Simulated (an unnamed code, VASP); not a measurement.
## One calculation of Y3W, two programs

```
Y W
1.0
     4.54648    0.00000    0.00000
     0.00000    4.54648    0.00000
     0.00000    0.00000    4.54648
Y W
3 1
Direct
  0.00000 0.50000 0.50000
  0.50000 0.00000 0.50000
  0.50000 0.50000 0.00000
  0.00000 0.00000 0.00000
```

Alike in both runs: task single point; functional PBE; k mesh 4 × 4 × 4; occupations gaussian, width 0.1 eV; no spin polarisation.

|  | VASP | unnamed code |
| --- | --- | --- |
| version | VASP 6.6.1 | unnamed code |
| potentials or method | VASP PAW PBE potentials, release 64 (Y_sv, W_sv) | scalar-relativistic, plane waves, PAW |
| plane-wave cutoff (eV) | 500 | 420 |
| valence electrons in the cell | 47 | 47 |

|  | VASP | unnamed code | unnamed code less VASP |
| --- | --- | --- | --- |
| gap on the k mesh at the Fermi level (eV) | none | none | - |
| pressure (GPa) | 7.3 | 7.5 | +0.21 |

A gap of «none» marks a metal or a gap that the smearing closes. The functional is the same, so the differences come from potentials, cutoffs and numerics.

Spin-orbit coupling is off throughout.

How long it took:

|  | VASP | unnamed code |
| --- | --- | --- |
| wall time | not given | 2.2 s |
| run on | 1 core | 1 thread |
| processor | Intel Xeon 8259CL | Intel Xeon Platinum 8259CL (Skylake/Cascade Lake) |
| launch command | `mpirun -np 1 vasp_std > vasp.out` | `dft run input.yaml --threads 1 --pin off --max-ram 2560MiB --backend cpu --events-out ev --progress --plain --runs-dir out` |

Each run was timed once on a shared host, so it is rough. A run may also have computed things that aren't shown. The unnamed code was a development build.
